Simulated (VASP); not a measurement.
# Si (Cmcm) in VASP: single point with r2SCAN

Aim: the single point of Si with r2SCAN.

Everything below comes from runs of VASP 6.6.1. Logs are shortened: lines on timing, memory, paths and dates and some standing lists are left out, and cuts for length are marked.

## Step 1: The cell of the first run

It takes space group Cmcm (No. 63, orthorhombic). The conventional cell has a = 3.829 Å, b = 10.705 Å, c = 12.673 Å, α = 90.00°, β = 90.00°, γ = 90.00°. Within 3.1 Å of Si (site symmetry m) lie 4 Si at 2.34 to 2.38 Å. Within 3.1 Å of Si (site symmetry m) lie 4 Si at 2.35 to 2.38 Å. Si (site symmetry m) has 4 Si at 2.34 to 2.38 Å within 3.1 Å.

## Step 2: Single point, r2SCAN

File POSCAR:

```
Si
1.0
    1.9144324800     -5.3526803600      0.0000000000
    1.9144324800      5.3526803600      0.0000000000
    0.0000000000      0.0000000000     12.6727301900
Si
12
Direct
    0.7572661800      0.2427338200      0.4451065600
    0.2427338200      0.7572661800      0.5548934400
    0.7572661800      0.2427338200      0.0548934400
    0.2427338200      0.7572661800      0.9451065600
    0.4286850600      0.5713149400      0.6572709100
    0.5713149400      0.4286850600      0.3427290900
    0.4286850600      0.5713149400      0.8427290900
    0.5713149400      0.4286850600      0.1572709100
    0.9712705900      0.0287294100      0.4093701000
    0.0287294100      0.9712705900      0.5906299000
    0.9712705900      0.0287294100      0.0906299000
    0.0287294100      0.9712705900      0.9093701000
```

File INCAR.step1:

```
SYSTEM = Si
PREC = Accurate ; ENCUT = 550
ISMEAR = 0 ; SIGMA = 0.1
LREAL = .False. ; LASPH = .True.
NELM = 120 ; NBANDS = 36
GGA = PE ; ALGO = Normal
EDIFF = 1E-5 ; LWAVE = .True.
LCHARG = .False. ; GGA_COMPAT = .False.
```

File INCAR.step2:

```
SYSTEM = Si
PREC = Accurate ; ENCUT = 550
EDIFF = 1E-6 ; ISMEAR = 0
SIGMA = 0.1 ; LREAL = .False.
LASPH = .True. ; NELM = 120
ALGO = Normal ; ISIF = 2
LWAVE = .False. ; LCHARG = .False.
METAGGA = R2SCAN ; LMIXTAU = .True.
NBANDS = 36 ; ISTART = 1
GGA_COMPAT = .False.
```

File KPOINTS:

```
regular mesh
0
Gamma
  6 6 2
  0 0 0
```

Potentials or basis: VASP PAW PBE potentials, release 64 (Si).

The run is started by

```sh
$ cat potpaw_PBE.64/Si/POTCAR > POTCAR
$ cp INCAR.step1 INCAR
$ mpirun -np 1 vasp_std > vasp.out
$ cp INCAR.step2 INCAR
$ mpirun -np 1 vasp_std > vasp.out
```

OUTCAR:

```text
SYSTEM = Si
   PREC = Accurate
   ENCUT = 550
   EDIFF = 1E-6
   ISMEAR = 0
   LREAL = .False.
   LASPH = .True.
   NELM = 120
   ISIF = 2
   METAGGA = R2SCAN
   ISTART = 1

 ion  position               nearest neighbor table
   1  0.757  0.243  0.445-   9 2.34   2 2.37   2 2.37   6 2.38
   2  0.243  0.757  0.555-  10 2.34   1 2.37   1 2.37   5 2.38
   3  0.757  0.243  0.055-  11 2.34   4 2.37   4 2.37   8 2.38
   4  0.243  0.757  0.945-  12 2.34   3 2.37   3 2.37   7 2.38
   5  0.429  0.571  0.657-   7 2.35  10 2.35  10 2.35   2 2.38
   6  0.571  0.429  0.343-   8 2.35   9 2.35   9 2.35   1 2.38
   7  0.429  0.571  0.843-   5 2.35  12 2.35  12 2.35   4 2.38
   8  0.571  0.429  0.157-   6 2.35  11 2.35  11 2.35   3 2.38
   9  0.971  0.029  0.409-   1 2.34   6 2.35   6 2.35  10 2.38
  10  0.029  0.971  0.591-   2 2.34   5 2.35   5 2.35   9 2.38
  11  0.971  0.029  0.091-   3 2.34   8 2.35   8 2.35  12 2.38
  12  0.029  0.971  0.909-   4 2.34   7 2.35   7 2.35  11 2.38

  LATTYP: Found a base centered orthorhombic cell.
 ALAT       =     3.8288649600
 B/A-ratio  =     2.7959619448
 C/A-ratio  =     3.3097877106

  Lattice vectors:

 A1 = (   1.9144324800,  -5.3526803600,   0.0000000000)
 A2 = (   1.9144324800,   5.3526803600,   0.0000000000)
 A3 = (   0.0000000000,   0.0000000000,  12.6727301900)

Analysis of symmetry for initial positions (statically):
=====================================================================
 Subroutine PRICEL returns:
 Original cell was already a primitive cell.

 Routine SETGRP: Setting up the symmetry group for a
 base centered orthorhombic supercell.

 Subroutine GETGRP returns: Found  8 space group operations
 (whereof  4 operations were pure point group operations)
 out of a pool of  8 trial point group operations.

The static configuration has the point symmetry C_2h.
 The point group associated with its full space group is D_2h.

Analysis of symmetry for dynamics (positions and initial velocities):
=====================================================================
 Subroutine PRICEL returns:
 Original cell was already a primitive cell.

 Routine SETGRP: Setting up the symmetry group for a
 base centered orthorhombic supercell.

 Subroutine GETGRP returns: Found  8 space group operations
 (whereof  4 operations were pure point group operations)
 out of a pool of  8 trial point group operations.

The dynamic configuration has the point symmetry C_2h.
 The point group associated with its full space group is D_2h.

 Subroutine INISYM returns: Found  8 space group operations
 (whereof  4 operations are pure point group operations),
 and found     1 'primitive' translations

----------------------------------------------------------------------------------------

                                     Primitive cell

  volume of cell :     259.7237

  direct lattice vectors                    reciprocal lattice vectors
     1.914432480 -5.352680360  0.000000000     0.261174006 -0.093411145  0.000000000
     1.914432480  5.352680360  0.000000000     0.261174006  0.093411145  0.000000000
     0.000000000  0.000000000 12.672730190     0.000000000  0.000000000  0.078909594

  length of vectors
     5.684737352  5.684737352 12.672730190     0.277376105  0.277376105  0.078909594

  position of ions in fractional coordinates (direct lattice)
     0.757266180  0.242733820  0.445106560
     0.242733820  0.757266180  0.554893440
     0.757266180  0.242733820  0.054893440
     0.242733820  0.757266180  0.945106560
     0.428685060  0.571314940  0.657270910
     0.571314940  0.428685060  0.342729090
     0.428685060  0.571314940  0.842729090
     0.571314940  0.428685060  0.157270910
     0.971270590  0.028729410  0.409370100
     0.028729410  0.971270590  0.590629900
     0.971270590  0.028729410  0.090629900
     0.028729410  0.971270590  0.909370100

  ion indices of the primitive-cell ions
   primitive index   ion index
                 1           1
                 2           2
                 3           3
                 4           4
                 5           5
                 6           6
                 7           7
                 8           8
                 9           9
                10          10
                11          11
                12          12

----------------------------------------------------------------------------------------

 KPOINTS: regular mesh

Automatic generation of k-mesh.
 Grid dimensions read from file:
 generate k-points for:    6    6    2

 Generating k-lattice:

  Cartesian coordinates                     Fractional coordinates (reciprocal lattice)
     0.043529001 -0.015568524  0.000000000     0.166666667  0.000000000  0.000000000
     0.043529001  0.015568524  0.000000000     0.000000000  0.166666667  0.000000000
     0.000000000  0.000000000  0.039454797     0.000000000  0.000000000  0.500000000

  Length of vectors
     0.046229351  0.046229351  0.039454797

  Shift w.r.t. Gamma in fractional coordinates (k-lattice)
     0.000000000  0.000000000  0.000000000

 Subroutine IBZKPT returns following result:
 ===========================================

 Found     26 irreducible k-points:

 Following reciprocal coordinates:
            Coordinates               Weight
  0.000000  0.000000  0.000000      1.000000
  0.166667  0.000000  0.000000      4.000000
  0.333333 -0.000000  0.000000      4.000000
  0.500000 -0.000000  0.000000      2.000000
  0.166667  0.166667  0.000000      2.000000
  0.333333  0.166667  0.000000      4.000000
[... 16 lines left out ...]
  0.333333  0.333333  0.500000      2.000000
  0.500000  0.333333  0.500000      4.000000
 [... further k-points ...]
   k-points           NKPTS =     26   k-points in BZ     NKDIM =     26   number of bands    NBANDS=     36
   number of dos      NEDOS =    301   number of ions     NIONS =     12
   total plane-waves  NPLWV = 225792
   dimension x,y,z NGX =    48 NGY =   48 NGZ =   98
   dimension x,y,z NGXF=    96 NGYF=   96 NGZF=  196
   ions per type =              12
   NGX,Y,Z   is equivalent  to a cutoff of  14.04, 14.04, 12.86 a.u.
   NGXF,Y,Z  is equivalent  to a cutoff of  28.07, 28.07, 25.71 a.u.
 SYSTEM =  Si
   PREC   = accura    normal or accurate (medium, high low for compatibility)
   ISTART =      1    job   : 0-new  1-cont  2-samecut
   ICHARG =      0    charge: 1-file 2-atom 10-const
   ISPIN  =      1    spin polarized calculation?
   LNONCOLLINEAR =      F non collinear calculations
   LSORBIT =      F    spin-orbit coupling
   LASPH  =      T    aspherical Exc in radial PAW
   ENCUT  =  550.0 eV  40.42 Ry    6.36 a.u.  10.87 10.87 24.23*2*pi/ulx,y,z
   NELM   =    120;   NELMIN=  2; NELMDL=  0     # of ELM steps
   EDIFF  = 0.1E-05   stopping-criterion for ELM
   LREAL  =      F    real-space projection
   EDIFFG = 0.1E-04   stopping-criterion for IOM
   NSW    =      0    number of steps for IOM
   IBRION =     -1    ionic relax: 0-MD 1-quasi-New 2-CG
   NFREE  =      0    steps in history (QN), initial steepest desc. (CG)
   ISIF   =      2    stress and relaxation
   ISYM   =      2    0-nonsym 1-usesym 2-fastsym
   POTIM  = 0.5000    time-step for ionic-motion
   TEBEG  =    0.0;   TEEND  =   0.0 temperature during run
   PSTRESS=    0.0 pullay stress
   NELECT =      48.0000    total number of electrons
   NUPDOWN=      -1.0000    fix difference up-down
   EMIN   =  10.00;   EMAX   =-10.00  energy-range for DOS
   EFERMI =   0.00;   METHOD = LEGACY
   ISMEAR =     0;   SIGMA  =   0.10  broadening in eV -4-tet -1-fermi 0-gaus
   EFERMI_NEDOS =   21; number of points for ismear=-14 and -15
   IALGO  =     38    algorithm
   IMIX   =      4    mixing-type and parameters
     AMIX     =   0.40;   BMIX     =  1.00
     AMIX_MAG =   1.60;   BMIX_MAG =  1.00
  volume/ion in A,a.u.               =      21.64       146.06
  Fermi-wavevector in a.u.,A,eV,Ry     =   0.932505  1.762180 11.831170  0.869566
  Thomas-Fermi vector in A             =   2.059110
   LORBIT       =      0    0 simple, 1 ext, 2 COOP (PROOUT), +10 PAW based schemes
   METAGGA = R2SCAN    functional components
   LHFCALC =     F    Hartree Fock is set to
   AEXX    =    0.0000 exact exchange contribution
   IVDW    =     0    specifies the selected vdW correction
   LEPSILON=     F    determine dielectric tensor
   LRPA    =     F    only Hartree local field effects (RPA)
 non-spin polarized calculation
 Gauss-broadening in eV      SIGMA  =   0.10
  energy-cutoff  :      550.00
  volume of cell :      259.72
 maximum number of plane-waves:      7660
 NGX is ok and might be reduce to    48

 number of electron      47.9999998 magnetization

 Free energy of the ion-electron system (eV)
  ---------------------------------------------------
  ext. energy  EPLUGINS =         0.00000000
  ---------------------------------------------------
  free energy    TOTEN  =      -103.94319778 eV

  energy without entropy =     -103.94319777  energy(sigma->0) =     -103.94319777

 E-fermi :   5.4052     XC(G=0):  -9.3705

 val. band max:        5.0495248133   @ k =   0.5000   0.5000   0.0000
 cond. band min:       5.7807586334   @ k =   0.5000   0.5000   0.5000
 fundamental gap:      0.7312338202
 Fermi energy:         5.4052078633

 k-point     1 :       0.0000    0.0000    0.0000
  band No.  band energies     occupation
      1      -7.6172      2.00000
      2      -7.2636      2.00000
      3      -5.9821      2.00000
      4      -4.5887      2.00000
      5      -4.0247      2.00000
      6      -3.1912      2.00000
[... 28 lines left out ...]
     35       8.9795      0.00000
     36       9.6656      0.00000
[... 866 lines left out ...]
      6      -4.5439      2.00000
[... 28 lines left out ...]
     35       9.0012      0.00000
     36       9.0012      0.00000

 [... further k-points ...]

------------------------ aborting loop because EDIFF is reached ----------------------------------------

  FORCE on cell =-STRESS in cart. coord.  units (eV):
  Direction    XX          YY          ZZ          XY          YZ          ZX
  --------------------------------------------------------------------------------------
  -------------------------------------------------------------------------------------
  Total        0.1581346      0.0456319      0.0089720      0.0000000     -0.0000000      0.0000000
  in kB        0.9754968      0.2814932      0.0553460      0.0000000     -0.0000000      0.0000000
  external PRESSURE =       0.4374454 kB  Pullay stress =       0.0000000 kB

 VOLUME and BASIS-vectors are now :
 -----------------------------------------------------------------------------
  energy-cutoff  :      550.00
  volume of cell :      259.72
      direct lattice vectors                 reciprocal lattice vectors
     1.914432480 -5.352680360  0.000000000     0.261174006 -0.093411145  0.000000000
     1.914432480  5.352680360  0.000000000     0.261174006  0.093411145  0.000000000
     0.000000000  0.000000000 12.672730190     0.000000000  0.000000000  0.078909594

 POSITION                                       TOTAL-FORCE (eV/Angst)
 -----------------------------------------------------------------------------------
      1.91443     -2.75413      5.64072         0.000000     -0.005131     -0.001073
      1.91443      2.75413      7.03201         0.000000      0.005131      0.001073
      1.91443     -2.75413      0.69565         0.000000     -0.005131      0.001073
      1.91443      2.75413     11.97708         0.000000      0.005131     -0.001073
      1.91443      0.76345      8.32942         0.000000     -0.010330     -0.003856
      1.91443     -0.76345      4.34331         0.000000      0.010330      0.003856
      1.91443      0.76345     10.67968         0.000000     -0.010330      0.003856
      1.91443     -0.76345      1.99305         0.000000      0.010330     -0.003856
      1.91443     -5.04512      5.18784         0.000000     -0.008327      0.001866
      1.91443      5.04512      7.48489         0.000000      0.008327     -0.001866
      1.91443     -5.04512      1.14853         0.000000     -0.008327     -0.001866
      1.91443      5.04512     11.52420         0.000000      0.008327      0.001866
 -----------------------------------------------------------------------------------
    total drift:                               -0.000000     -0.000000      0.000000

  FREE ENERGIE OF THE ION-ELECTRON SYSTEM (eV)
  ---------------------------------------------------
  free  energy   TOTEN  =      -103.9431977754 eV

  energy  without entropy=     -103.9431977702  energy(sigma->0) =     -103.94319777
```

It took 40 min on 1 thread of Oxide Virtual Turin-like, shared host; peak memory 0.58 GiB.

What came out:

| Item | Value |
| --- | --- |
| Free energy | -103.9432 eV |
| Pressure | 0.0 GPa |
| Largest force | 0.011 eV/Å |
| Band gap on the k mesh | 0.73 eV (least direct gap 0.78 eV) |

Forces on the atoms (eV/Å):
```
Si   0.000 -0.005 -0.001
Si   0.000  0.005  0.001
Si   0.000 -0.005  0.001
Si   0.000  0.005 -0.001
Si   0.000 -0.010 -0.004
Si   0.000  0.010  0.004
Si   0.000 -0.010  0.004
Si   0.000  0.010 -0.004
Si   0.000 -0.008  0.002
Si   0.000  0.008 -0.002
Si   0.000 -0.008 -0.002
Si   0.000  0.008  0.002
```

Stress tensor (GPa, compression positive):
```
0.10 0.00 0.00
0.00 0.03 0.00
0.00 0.00 0.01
```

Caveat: the PAW data sets were made with another functional, which shifts forces and pressure a little. A k mesh can miss the band edges.
